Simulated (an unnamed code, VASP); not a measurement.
## One calculation of BeZn3Se4, two programs

The input INCAR:

```
PREC = Accurate
ENCUT = 600
EDIFF = 1E-6
ISMEAR = 0
SIGMA = 0.1
LREAL = False
LASPH = True
NELM = 60
ALGO = Normal
ISIF = 3
LWAVE = False
LCHARG = False
GGA = PE
IBRION = 2
NSW = 90
EDIFFG = -0.04
```

Contents of KPOINTS:

```
regular mesh
0
Gamma
  4 4 4
```

File POSCAR:

```
BeZn3Se4
1.0
    5.4764350500      0.0000000000      0.0000000000
    0.0000000000      5.4764350500      0.0000000000
    0.0000000000      0.0000000000      5.4764350500
Be Zn Se
1 3 4
Direct
    0.5000000000      0.5000000000      0.5000000000
    0.0000000000      0.0000000000      0.5000000000
    0.0000000000      0.5000000000      0.0000000000
    0.5000000000      0.0000000000      0.0000000000
    0.2500000000      0.2500000000      0.2500000000
    0.2500000000      0.7500000000      0.7500000000
    0.7500000000      0.2500000000      0.7500000000
    0.7500000000      0.7500000000      0.2500000000
```

Input for the unnamed code:

```yaml
crystal:
  lattice:
    - [5.47643505, 0.0, 0.0]
    - [0.0, 5.47643505, 0.0]
    - [0.0, 0.0, 5.47643505]
  atoms:
    - { symbol: Be, position: [0.5, 0.5, 0.5] }
    - { symbol: Zn, position: [0.0, 0.0, 0.5] }
    - { symbol: Zn, position: [0.0, 0.5, 0.0] }
    - { symbol: Zn, position: [0.5, 0.0, 0.0] }
    - { symbol: Se, position: [0.25, 0.25, 0.25] }
    - { symbol: Se, position: [0.25, 0.75, 0.75] }
    - { symbol: Se, position: [0.75, 0.25, 0.75] }
    - { symbol: Se, position: [0.75, 0.75, 0.25] }
basis:
  ecutwfc: 420
kpoints:
  mp_grid: { grid: [4, 4, 4] }
hamiltonian:
  xc: pbe
scf:
  occupations: { method: gaussian, width: 0.1 }
  lower_state_search: "off"
output:
  forces: true
  stress: true
  eigenvalues: true
relax:
  adjacent_minimum: "off"
  f_tol: 0.04
  max_steps: 70
  cell: { stress_tol: 0.4 }
```

Alike in both runs: task relaxation of cell and atoms; functional PBE; k mesh 4 × 4 × 4; occupations gaussian, width 0.1 eV; no spin polarisation.

|  | VASP | unnamed code |
| --- | --- | --- |
| version | VASP 6.6.1 | unnamed code |
| potentials or method | VASP PAW PBE potentials, release 64 (Be, Zn, Se) | scalar-relativistic, plane waves, PAW |
| plane-wave cutoff (eV) | 600 | 420 |
| valence electrons in the cell | 62 | 102 |

|  | VASP | unnamed code | unnamed code less VASP |
| --- | --- | --- | --- |
| gap on the k mesh at the Fermi level, each at its own relaxed structure (eV) | 1.75 | 1.77 | +0.014 |
| relaxed volume (Å³/atom) | 21.89 | 21.81 | -0.076 |
| relaxed length of the cell vector where the two differ most in proportion (Å) | 5.595 | 5.588 | -0.0065 |

VASP's potentials hold 62 valence electrons a cell and the unnamed code's 102, so a difference there can come from the potentials and not from the codes.

Run times:

- unnamed code: 39 s of wall time on 1 thread of an AMD EPYC 7R43 (Zen 3), started by `dft run input.yaml --threads 1 --pin off --max-ram 2560MiB --backend cpu --events-out ev --progress --plain --runs-dir out`.

Each run was timed once on a shared host, so it is rough. The unnamed code's time covers its whole relaxation, of 4 steps. The unnamed code was a development build.
